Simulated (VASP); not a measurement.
# Rb2TcF6 (P-3m1) in VASP: single point with LDA+U

Aim: the single point of Rb2TcF6 with LDA+U.

All numbers are computed with VASP 6.6.1; they aren't measurements. Logs are shortened: lines on timing, memory, paths and dates and some standing lists are left out, and cuts for length are marked.

## Step 1: The cell of the first run

Symmetry: P-3m1, No. 164, trigonal system. Conventional cell: a = 5.949 Å, b = 5.949 Å, c = 4.759 Å, α = 90.00°, β = 90.00°, γ = 120.00°. Within 4.0 Å of Rb (site symmetry 3m) lie 12 F at 2.91 to 3.08 Å and 3 Tc at 3.72 Å and 3 Rb at 3.93 Å. Tc (site symmetry -3m) has 6 F at 1.93 Å within 2.6 Å. Within 3.2 Å of F (site symmetry m) lie 1 Tc at 1.93 Å and 8 F at 2.67 to 3.15 Å and 4 Rb at 2.91 to 3.08 Å.

## Step 2: Single point, LDA+U, collinear spin

INCAR

```
SYSTEM = Rb2TcF6
PREC = Accurate
ENCUT = 520
EDIFF = 1E-6
ISMEAR = 0
SIGMA = 0.05
LREAL = .False.
LASPH = .True.
NELM = 150
ALGO = Normal
ISIF = 2
LWAVE = .False.
LCHARG = .False.
ISPIN = 2
MAGMOM = 0 0 1.96 0.04 0.04 0.04 0.04 0.04 0.04
LORBIT = 11
LMAXMIX = 4
LDAU = .True.
LDAUTYPE = 2
LDAUL = -1 2 -1
LDAUU = 0 8 0
LDAUJ = 0 0 0
LDAUPRINT = 1
GGA = CA
NBANDS = 50
```

KPOINTS

```
Automatic mesh
0
Gamma
  4 4 4
  0 0 0
```

POSCAR

```
Rb2TcF6
1.0
    5.9490027400      0.0000000000      0.0000000000
   -2.9745013700      5.1519875000      0.0000000000
    0.0000000000      0.0000000000      4.7590005000
Rb Tc F
2 1 6
Direct
    0.3333333333      0.6666666667      0.3003000000
    0.6666666667      0.3333333333      0.6997000000
    0.0000000000      0.0000000000      0.0000000000
    0.3137000000      0.1568500000      0.2229000000
    0.8431500000      0.1568500000      0.2229000000
    0.8431500000      0.6863000000      0.2229000000
    0.1568500000      0.3137000000      0.7771000000
    0.1568500000      0.8431500000      0.7771000000
    0.6863000000      0.8431500000      0.7771000000
```

Potentials or basis: VASP PAW LDA potentials, release 64 (Rb_sv, Tc_pv, F).

Launch:

```console
$ cat potpaw_LDA.64/Rb_sv/POTCAR potpaw_LDA.64/Tc_pv/POTCAR potpaw_LDA.64/F/POTCAR > POTCAR
$ mpirun -np 1 vasp_std > vasp.out
```

OUTCAR:

```text
SYSTEM = Rb2TcF6
   PREC = Accurate
   ENCUT = 520
   EDIFF = 1E-6
   ISMEAR = 0
   LREAL = .False.
   LASPH = .True.
   NELM = 150
   ISIF = 2
   ISPIN = 2
   LORBIT = 11
   GGA = CA

 ion  position               nearest neighbor table
   1  0.333  0.667  0.300-   8 2.91   7 2.91   9 2.91   4 3.00   6 3.00   5 3.00   5 3.00   4 3.00
                             6 3.00   8 3.08   7 3.08   9 3.08   3 3.72   3 3.72   3 3.72   2 3.93
   2  0.667  0.333  0.700-   5 2.91   6 2.91   4 2.91   9 3.00   7 3.00   8 3.00   8 3.00   9 3.00
                             7 3.00   5 3.08   6 3.08   4 3.08   3 3.72   3 3.72   3 3.72   1 3.93
   3  0.000  0.000  0.000-   6 1.93   7 1.93   4 1.93   5 1.93   8 1.93   9 1.93   1 3.72   2 3.72
                             1 3.72   2 3.72   2 3.72   1 3.72
   4  0.314  0.157  0.223-   3 1.93   2 2.91   1 3.00   1 3.00   2 3.08
   5  0.843  0.157  0.223-   3 1.93   2 2.91   1 3.00   1 3.00   2 3.08
   6  0.843  0.686  0.223-   3 1.93   2 2.91   1 3.00   1 3.00   2 3.08
   7  0.157  0.314  0.777-   3 1.93   1 2.91   2 3.00   2 3.00   1 3.08
   8  0.157  0.843  0.777-   3 1.93   1 2.91   2 3.00   2 3.00   1 3.08
   9  0.686  0.843  0.777-   3 1.93   1 2.91   2 3.00   2 3.00   1 3.08

  LATTYP: Found a hexagonal cell.
 ALAT       =     5.9490027400
 C/A-ratio  =     0.7999660965

  Lattice vectors:

 A1 = (   5.9490027400,   0.0000000000,   0.0000000000)
 A2 = (  -2.9745013700,   5.1519875000,   0.0000000000)
 A3 = (   0.0000000000,   0.0000000000,   4.7590005000)

Analysis of symmetry for initial positions (statically):
=====================================================================
 Subroutine PRICEL returns:
 Original cell was already a primitive cell.

 Routine SETGRP: Setting up the symmetry group for a
 hexagonal supercell.

 Subroutine GETGRP returns: Found 12 space group operations
 (whereof 12 operations were pure point group operations)
 out of a pool of 24 trial point group operations.

The static configuration has the point symmetry D_3d.

Analysis of symmetry for dynamics (positions and initial velocities):
=====================================================================
 Subroutine PRICEL returns:
 Original cell was already a primitive cell.

 Routine SETGRP: Setting up the symmetry group for a
 hexagonal supercell.

 Subroutine GETGRP returns: Found 12 space group operations
 (whereof 12 operations were pure point group operations)
 out of a pool of 24 trial point group operations.

The dynamic configuration has the point symmetry D_3d.

Analysis of structural, dynamic, and magnetic symmetry:
=====================================================================
 Subroutine PRICEL returns:
 Original cell was already a primitive cell.

[... 198 lines left out ...]
 cond. band min:       4.0297292456   @ k =   0.5000   0.0000   0.0000
 fundamental gap:      5.5219062386
 Fermi energy:        -1.2265751398

 spin component 1

 k-point     1 :       0.0000    0.0000    0.0000
  band No.  band energies     occupation
      1     -40.8550      1.00000
      2     -40.8550      1.00000
      3     -40.8013      1.00000
      4     -24.3027      1.00000
      5     -24.1712      1.00000
      6     -22.1524      1.00000
[... 652 lines left out ...]
     47       9.1005      0.00000
     48      10.0758      0.00000
 Fermi energy:        -1.2265751398

 spin component 2

 k-point     1 :       0.0000    0.0000    0.0000
  band No.  band energies     occupation
      1     -39.0398      1.00000
      2     -39.0398      1.00000
      3     -38.9317      1.00000
      4     -24.2999      1.00000
      5     -24.1715      1.00000
      6     -22.0658      1.00000
[... 652 lines left out ...]
     47       9.1795      0.00000
     48      10.1876      0.00000
 [bands above 48 left out]

------------------------ aborting loop because EDIFF is reached ----------------------------------------

  FORCE on cell =-STRESS in cart. coord.  units (eV):
  Direction    XX          YY          ZZ          XY          YZ          ZX
  --------------------------------------------------------------------------------------
  -------------------------------------------------------------------------------------
  Total       -0.7383555     -0.7383555     -1.0684282      0.0000000      0.0000000      0.0000000
  in kB       -8.1103832     -8.1103832    -11.7360296      0.0000000      0.0000000      0.0000000
  external PRESSURE =      -9.3189320 kB  Pullay stress =       0.0000000 kB

 VOLUME and BASIS-vectors are now :
 -----------------------------------------------------------------------------
  energy-cutoff  :      520.00
  volume of cell :      145.86
      direct lattice vectors                 reciprocal lattice vectors
     5.949002740  0.000000000  0.000000000     0.168095401  0.097049925  0.000000000
    -2.974501370  5.151987500  0.000000000     0.000000000  0.194099850  0.000000000
     0.000000000  0.000000000  4.759000500     0.000000000  0.000000000  0.210128156

 POSITION                                       TOTAL-FORCE (eV/Angst)
 -----------------------------------------------------------------------------------
     -0.00000      3.43466      1.42913        -0.000000      0.000000      0.006225
      2.97450      1.71733      3.32987        -0.000000      0.000000     -0.006225
      0.00000      0.00000      0.00000        -0.000000      0.000000      0.000000
      1.39965      0.80809      1.06078         0.267323      0.154339      0.203616
      4.54935      0.80809      1.06078        -0.267323      0.154339      0.203616
      2.97450      3.53581      1.06078        -0.000000     -0.308679      0.203616
      0.00000      1.61618      3.69822        -0.000000      0.308679     -0.203616
     -1.57485      4.34390      3.69822         0.267323     -0.154339     -0.203616
      1.57485      4.34390      3.69822        -0.267323     -0.154339     -0.203616
 -----------------------------------------------------------------------------------
    total drift:                                0.000000      0.000000      0.000000

  FREE ENERGIE OF THE ION-ELECTRON SYSTEM (eV)
  ---------------------------------------------------
  free  energy   TOTEN  =       -45.1881992934 eV

  energy  without entropy=      -45.1881992934  energy(sigma->0) =      -45.18819929

 total charge

# of ion       s       p       d       tot
------------------------------------------
    1        1.934   5.342   0.018   7.294
    2        1.934   5.342   0.018   7.294
    3        0.400   6.616   4.674  11.690
    4        1.730   4.340   0.000   6.070
    5        1.730   4.340   0.000   6.070
    6        1.730   4.340   0.000   6.070
    7        1.730   4.340   0.000   6.070
    8        1.730   4.340   0.000   6.070
    9        1.730   4.340   0.000   6.070
--------------------------------------------------
tot         14.648  43.339   4.711  62.698

 magnetization (x)

# of ion       s       p       d       tot
------------------------------------------
    1        0.000  -0.000   0.000  -0.000
    2        0.000  -0.000   0.000  -0.000
    3        0.013   0.023   2.773   2.810
    4       -0.000   0.030   0.000   0.030
    5       -0.000   0.030   0.000   0.030
    6       -0.000   0.030   0.000   0.030
    7       -0.000   0.030   0.000   0.030
    8       -0.000   0.030   0.000   0.030
    9       -0.000   0.030   0.000   0.030
--------------------------------------------------
tot          0.013   0.204   2.774   2.991
```

It took 3.6 min on 1 thread of Intel Xeon 8481C, shared host; peak memory 0.33 GiB.

Results:

- Free energy: -45.1882 eV
- Pressure: -0.9 GPa
- Largest force: 0.370 eV/Å
- Band gap on the k mesh: 5.52 eV (least direct gap 5.54 eV)
- Net moment: 3.00 μB per cell
- Site moments: Rb -0.00; Tc +2.81; F +0.03 μB
- Valence electrons inside the program's atomic spheres: Rb 7.29; Tc 11.69; F 6.07

Forces in eV/Å, atoms in the order of the input:
```
Rb   0.000  0.000  0.006
Rb   0.000  0.000 -0.006
Tc   0.000  0.000  0.000
F    0.267  0.154  0.204
F   -0.267  0.154  0.204
F    0.000 -0.309  0.204
F    0.000  0.309 -0.204
F    0.267 -0.154 -0.204
F   -0.267 -0.154 -0.204
```

Eigenvalues of the final occupation matrices:
```csv
site,spin,trace,eigenvalues
site 3 d,1,3.76,0.40 0.40 0.99 0.99 0.99
site 3 d,2,0.97,0.10 0.11 0.11 0.33 0.33
```
